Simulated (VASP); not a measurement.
# SiO (Pm-3m) in VASP: settings compared

The runs below take SiO through single point, with PBE-based screened hybrid with 35 % exact exchange, PBE-based screened hybrid with 50 % exact exchange.

Program: VASP 6.6.1. These are calculated values, not measurements. Logs are shortened: lines on timing, memory, paths and dates and some standing lists are left out, and cuts for length are marked.

## (1) The cell of the first run

The structure is cubic, space group Pm-3m (No. 221). Conventional cell: a = 2.807 Å, b = 2.807 Å, c = 2.807 Å, α = 90.00°, β = 90.00°, γ = 90.00°. Within 3.2 Å of Si (site symmetry m-3m) lie 8 O at 2.43 Å and 6 Si at 2.81 Å. O (site symmetry m-3m) has 8 Si at 2.43 Å and 6 O at 2.81 Å within 3.2 Å.

## (2) Single point, PBE-based screened hybrid with 35 % exact exchange

Contents of POSCAR:

```
SiO
1.0
    2.8069700000      0.0000000000      0.0000000000
    0.0000000000      2.8069700000      0.0000000000
    0.0000000000      0.0000000000      2.8069700000
Si O
1 1
Direct
    0.0000000000      0.0000000000      0.0000000000
    0.5000000000      0.5000000000      0.5000000000
```

Contents of INCAR.step1:

```
PREC = Accurate
ENCUT = 520
EDIFF = 1E-5
ISMEAR = -1
SIGMA = 0.05
LREAL = False
LASPH = True
NELM = 80
ALGO = Normal
ISIF = 2
LWAVE = True
LCHARG = False
GGA = PE
NBANDS = 12
```

Contents of INCAR.step2:

```
PREC = Accurate
ENCUT = 520
EDIFF = 1E-6
ISMEAR = -1
SIGMA = 0.05
LREAL = False
LASPH = True
NELM = 80
ALGO = Normal
ISIF = 2
LWAVE = False
LCHARG = False
GGA = PE
LHFCALC = True
AEXX = 0.35
HFSCREEN = 0.2078699
PRECFOCK = Normal
ISTART = 1
NBANDS = 12
```

Contents of KPOINTS:

```
regular mesh
0
Gamma
  5 5 5
```

Potentials or basis: VASP PAW PBE potentials, release 64 (Si, O).

The run is started by

```
> cat potpaw_PBE.64/Si/POTCAR potpaw_PBE.64/O/POTCAR > POTCAR
> cp INCAR.step1 INCAR
> mpirun -np 1 vasp_std > vasp.out
> cp INCAR.step2 INCAR
> mpirun -np 1 vasp_std > vasp.out
```

OUTCAR:

```text
PREC = Accurate
   ENCUT = 520
   EDIFF = 1E-6
   ISMEAR = -1
   LREAL = False
   LASPH = True
   NELM = 80
   ISIF = 2
   GGA = PE
   LHFCALC = True
   AEXX = 0.35
   HFSCREEN = 0.2078699
   PRECFOCK = Normal
   ISTART = 1

 ion  position               nearest neighbor table
   1  0.000  0.000  0.000-   2 2.43   2 2.43   2 2.43   2 2.43   2 2.43   2 2.43   2 2.43   2 2.43

   2  0.500  0.500  0.500-   1 2.43   1 2.43   1 2.43   1 2.43   1 2.43   1 2.43   1 2.43   1 2.43

  LATTYP: Found a simple cubic cell.
 ALAT       =     2.8069700000

  Lattice vectors:

 A1 = (   2.8069700000,   0.0000000000,   0.0000000000)
 A2 = (   0.0000000000,   2.8069700000,   0.0000000000)
 A3 = (   0.0000000000,   0.0000000000,   2.8069700000)

Analysis of symmetry for initial positions (statically):
=====================================================================
 Subroutine PRICEL returns:
 Original cell was already a primitive cell.

 Routine SETGRP: Setting up the symmetry group for a
 simple cubic supercell.

 Subroutine GETGRP returns: Found 48 space group operations
 (whereof 48 operations were pure point group operations)
 out of a pool of 48 trial point group operations.

The static configuration has the point symmetry O_h .

Analysis of symmetry for dynamics (positions and initial velocities):
=====================================================================
 Subroutine PRICEL returns:
 Original cell was already a primitive cell.

 Routine SETGRP: Setting up the symmetry group for a
 simple cubic supercell.

 Subroutine GETGRP returns: Found 48 space group operations
 (whereof 48 operations were pure point group operations)
 out of a pool of 48 trial point group operations.

The dynamic configuration has the point symmetry O_h .

 Subroutine INISYM returns: Found 48 space group operations
 (whereof 48 operations are pure point group operations),
 and found     1 'primitive' translations

----------------------------------------------------------------------------------------

                                     Primitive cell

  volume of cell :      22.1163

  direct lattice vectors                    reciprocal lattice vectors
     2.806970000  0.000000000  0.000000000     0.356256034  0.000000000  0.000000000
     0.000000000  2.806970000  0.000000000     0.000000000  0.356256034  0.000000000
     0.000000000  0.000000000  2.806970000     0.000000000  0.000000000  0.356256034

  length of vectors
     2.806970000  2.806970000  2.806970000     0.356256034  0.356256034  0.356256034

  position of ions in fractional coordinates (direct lattice)
     0.000000000  0.000000000  0.000000000
     0.500000000  0.500000000  0.500000000

  ion indices of the primitive-cell ions
   primitive index   ion index
                 1           1
                 2           2

----------------------------------------------------------------------------------------

 KPOINTS: regular mesh

Automatic generation of k-mesh.
 Grid dimensions read from file:
 generate k-points for:    5    5    5

 Generating k-lattice:

  Cartesian coordinates                     Fractional coordinates (reciprocal lattice)
     0.071251207  0.000000000  0.000000000     0.200000000  0.000000000  0.000000000
     0.000000000  0.071251207  0.000000000     0.000000000  0.200000000  0.000000000
     0.000000000  0.000000000  0.071251207     0.000000000  0.000000000  0.200000000

  Length of vectors
     0.071251207  0.071251207  0.071251207

  Shift w.r.t. Gamma in fractional coordinates (k-lattice)
     0.000000000  0.000000000  0.000000000

 Subroutine IBZKPT returns following result:
 ===========================================

 Found     10 irreducible k-points:

 Following reciprocal coordinates:
            Coordinates               Weight
  0.000000  0.000000  0.000000      1.000000
  0.200000  0.000000  0.000000      6.000000
  0.400000  0.000000  0.000000      6.000000
  0.200000  0.200000  0.000000     12.000000
  0.400000  0.200000  0.000000     24.000000
  0.400000  0.400000  0.000000     12.000000
  0.200000  0.200000  0.200000      8.000000
  0.400000  0.200000  0.200000     24.000000
  0.400000  0.400000  0.200000     24.000000
  0.400000  0.400000  0.400000      8.000000
   k-points           NKPTS =     10   k-points in BZ     NKDIM =    125   number of bands    NBANDS=     12
   number of dos      NEDOS =    301   number of ions     NIONS =      2
   total plane-waves  NPLWV =  13824
   dimension x,y,z NGX =    24 NGY =   24 NGZ =   24
   dimension x,y,z NGXF=    48 NGYF=   48 NGZF=   48
   ions per type =               1   1
   NGX,Y,Z   is equivalent  to a cutoff of  14.21, 14.21, 14.21 a.u.
   NGXF,Y,Z  is equivalent  to a cutoff of  28.43, 28.43, 28.43 a.u.
 SYSTEM =  unknown system
   PREC   = accura    normal or accurate (medium, high low for compatibility)
   ISTART =      1    job   : 0-new  1-cont  2-samecut
   ICHARG =      0    charge: 1-file 2-atom 10-const
   ISPIN  =      1    spin polarized calculation?
   LNONCOLLINEAR =      F non collinear calculations
   LSORBIT =      F    spin-orbit coupling
   LASPH  =      T    aspherical Exc in radial PAW
   ENCUT  =  520.0 eV  38.22 Ry    6.18 a.u.   5.22  5.22  5.22*2*pi/ulx,y,z
   NELM   =     80;   NELMIN=  2; NELMDL=  0     # of ELM steps
   EDIFF  = 0.1E-05   stopping-criterion for ELM
   LREAL  =      F    real-space projection
   EDIFFG = 0.1E-04   stopping-criterion for IOM
   NSW    =      0    number of steps for IOM
   IBRION =     -1    ionic relax: 0-MD 1-quasi-New 2-CG
   NFREE  =      0    steps in history (QN), initial steepest desc. (CG)
   ISIF   =      2    stress and relaxation
   ISYM   =      3    0-nonsym 1-usesym 2-fastsym
   POTIM  = 0.5000    time-step for ionic-motion
   TEBEG  =    0.0;   TEEND  =   0.0 temperature during run
   PSTRESS=    0.0 pullay stress
   NELECT =      10.0000    total number of electrons
   NUPDOWN=      -1.0000    fix difference up-down
   EMIN   =  10.00;   EMAX   =-10.00  energy-range for DOS
   EFERMI =   0.00;   METHOD = LEGACY
   ISMEAR =    -1;   SIGMA  =   0.05  broadening in eV -4-tet -1-fermi 0-gaus
   EFERMI_NEDOS =   21; number of points for ismear=-14 and -15
   IALGO  =     38    algorithm
   IMIX   =      1    mixing-type and parameters
     AMIX     =   0.40;   BMIX     =  1.00
     AMIX_MAG =   1.60;   BMIX_MAG =  1.00
  volume/ion in A,a.u.               =      11.06        74.62
  Fermi-wavevector in a.u.,A,eV,Ry     =   1.256523  2.374484 21.481554  1.578850
  Thomas-Fermi vector in A             =   2.390227
   LORBIT       =      0    0 simple, 1 ext, 2 COOP (PROOUT), +10 PAW based schemes
   GGA     = PE    functional components
   LHFCALC =     T    Hartree Fock is set to
   PRECFOCK=normal    Normal, Fast or Accurate (Low or Medium for compatibility)
   ENCUT4O =  -1.0   cutoff for four orbital integrals eV
   NKREDX  =     1    reduce k-point grid by
   NKREDY  =     1    reduce k-point grid by
   NKREDZ  =     1    reduce k-point grid by
   AEXX    =    0.3500 exact exchange contribution
   HFSCREEN=    0.2079 screening length (either q_TF or 0.3 A-1)
   HFSCREENC=   0.2079 screening length for correlation (either q_TF or 0.3 A-1)
   ENCUTFOCK=  -1.0 apply spherical cutoff to Coloumb kernel
   IVDW    =     0    specifies the selected vdW correction
   LEPSILON=     F    determine dielectric tensor
   LRPA    =     F    only Hartree local field effects (RPA)
 non-spin polarized calculation
  energy-cutoff  :      520.00
  volume of cell :       22.12
 maximum number of plane-waves:       619
 NGX is ok and might be reduce to    24

 number of electron      10.0000005 magnetization

 Free energy of the ion-electron system (eV)
  ---------------------------------------------------
  ext. energy  EPLUGINS =         0.00000000
  ---------------------------------------------------
  free energy    TOTEN  =       -13.68302996 eV

  energy without entropy =      -13.68302917  energy(sigma->0) =      -13.68302956

 E-fermi :   7.7685     XC(G=0):  -8.5922

 val. band max:        7.1372267871   @ k =   0.2000   0.2000   0.2000
 cond. band min:       8.4201137042   @ k =   0.4000   0.4000   0.4000
 fundamental gap:      1.2828869172
 Fermi energy:         7.7685302178

 k-point     1 :       0.0000    0.0000    0.0000
  band No.  band energies     occupation
      1     -15.4035      2.00000
      2      -0.5216      2.00000
      3       3.4710      2.00000
      4       3.4710      2.00000
      5       3.4710      2.00000
      6      14.8909      0.00000
      7      14.8909      0.00000
      8      17.5814      0.00000
      9      17.5814      0.00000
     10      17.5814      0.00000
     11      28.9041      0.00000
     12      28.9041      0.00000

 k-point     2 :       0.2000    0.0000    0.0000
  band No.  band energies     occupation
      1     -15.0181      2.00000
      2      -2.0577      2.00000
      3       3.7650      2.00000
      4       3.7650      2.00000
      5       4.2126      2.00000
      6      13.0533      0.00000
      7      15.5716      0.00000
      8      17.0429      0.00000
      9      17.0429      0.00000
     10      20.5144      0.00000
     11      27.2695      0.00000
     12      27.2695      0.00000

 k-point     3 :       0.4000    0.0000    0.0000
  band No.  band energies     occupation
      1     -14.2657      2.00000
      2      -4.2824      2.00000
      3       4.3006      2.00000
      4       4.3006      2.00000
      5       6.2458      2.00000
      6       9.8408      0.00000
      7      16.0123      0.00000
      8      16.0123      0.00000
      9      17.2228      0.00000
     10      24.0449      0.00000
     11      25.5420      0.00000
     12      26.0269      0.00000
[... 76 lines left out ...]
 k-point     9 :       0.4000    0.4000    0.2000
  band No.  band energies     occupation
      1     -13.2511      2.00000
      2      -1.2520      2.00000
      3       0.0962      2.00000
      4       3.3540      2.00000
      5       4.3117      2.00000
      6      10.5904      0.00000
      7      11.3173      0.00000
      8      14.8752      0.00000
      9      19.8103      0.00000
     10      22.6654      0.00000
     11      22.8695      0.00000
     12      27.5221      0.00000

 k-point    10 :       0.4000    0.4000    0.4000
  band No.  band energies     occupation
      1     -12.8638      2.00000
      2       0.3569      2.00000
      3       1.4661      2.00000
      4       1.4661      2.00000
      5       5.2282      2.00000
      6       8.4201      0.00000
      7       8.4201      0.00000
      8      11.4563      0.00000
      9      21.5841      0.00000
     10      22.5465      0.00000
     11      22.5465      0.00000
     12      33.4917      0.00000

------------------------ aborting loop because EDIFF is reached ----------------------------------------

  FORCE on cell =-STRESS in cart. coord.  units (eV):
  Direction    XX          YY          ZZ          XY          YZ          ZX
  --------------------------------------------------------------------------------------
  -------------------------------------------------------------------------------------
  Total       -0.4511435     -0.4511435     -0.4511435      0.0000000      0.0000000      0.0000000
  in kB      -32.6822494    -32.6822494    -32.6822494      0.0000000      0.0000000      0.0000000
  external PRESSURE =     -32.6822494 kB  Pullay stress =       0.0000000 kB

 VOLUME and BASIS-vectors are now :
 -----------------------------------------------------------------------------
  energy-cutoff  :      520.00
  volume of cell :       22.12
      direct lattice vectors                 reciprocal lattice vectors
     2.806970000  0.000000000  0.000000000     0.356256034  0.000000000  0.000000000
     0.000000000  2.806970000  0.000000000     0.000000000  0.356256034  0.000000000
     0.000000000  0.000000000  2.806970000     0.000000000  0.000000000  0.356256034

 POSITION                                       TOTAL-FORCE (eV/Angst)
 -----------------------------------------------------------------------------------
      0.00000      0.00000      0.00000         0.000000      0.000000      0.000000
      1.40349      1.40349      1.40349         0.000000      0.000000      0.000000
 -----------------------------------------------------------------------------------
    total drift:                                0.000000     -0.000000      0.000000

  FREE ENERGIE OF THE ION-ELECTRON SYSTEM (eV)
  ---------------------------------------------------
  free  energy   TOTEN  =       -13.6830299594 eV

  energy  without entropy=      -13.6830291682  energy(sigma->0) =      -13.68302956
```

Wall time 68 s (1 thread of Intel Xeon 8481C, shared host); peak memory 0.23 GiB.

Results:

```
Free energy            : -13.6830 eV
Pressure               : -3.3 GPa
Band gap on the k mesh : 1.28 eV (least direct gap 2.72 eV)
```

Caveat: the k points lie up to 0.45 Å⁻¹ apart; the PAW data sets were made with another functional, which shifts forces and pressure a little; an odd mesh through Γ misses points on the zone boundary, where band edges can lie.

(Continued in part 2 of 2.)
